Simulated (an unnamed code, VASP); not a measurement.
# One calculation of Cs, two programs

```
CELL_PARAMETERS angstrom
-2.88408 2.88408 2.88408
2.88408 -2.88408 2.88408
2.88408 2.88408 -2.88408
ATOMIC_POSITIONS crystal
Cs 0.00000 0.00000 0.00000
```

Alike in both runs: task single point; functional LDA; k mesh 8 × 8 × 8; occupations fermi-dirac, width 0.03 eV; no spin polarisation.

|  | VASP | unnamed code |
| --- | --- | --- |
| version | VASP 6.6.1 | unnamed code |
| potentials or method | VASP PAW LDA potentials, release 64 (Cs_sv), cutoff 520 eV | plane waves (420 eV) with PAW, scalar-relativistic |
| valence electrons in the cell | 9 | 9 |

```tsv
	VASP	unnamed code	unnamed code less VASP
pressure (GPa)	0.0	0.0	+0.01
```

LDA's correlation is that of Perdew and Zunger in VASP and of Perdew and Wang (1992) in the unnamed code.

Spin-orbit coupling is off throughout.

Run times:

- unnamed code: 0.74 s of wall time on 2 threads of an Arm Neoverse V2, started by `dft run input.yaml --threads 2 --pin off --max-ram 5120MiB --backend cpu --events-out ev --progress --plain --runs-dir out`.

Each run was timed once on a shared host, so it is rough. A run may also have computed things that aren't shown. The unnamed code was a development build. These times show the scale of the cost.
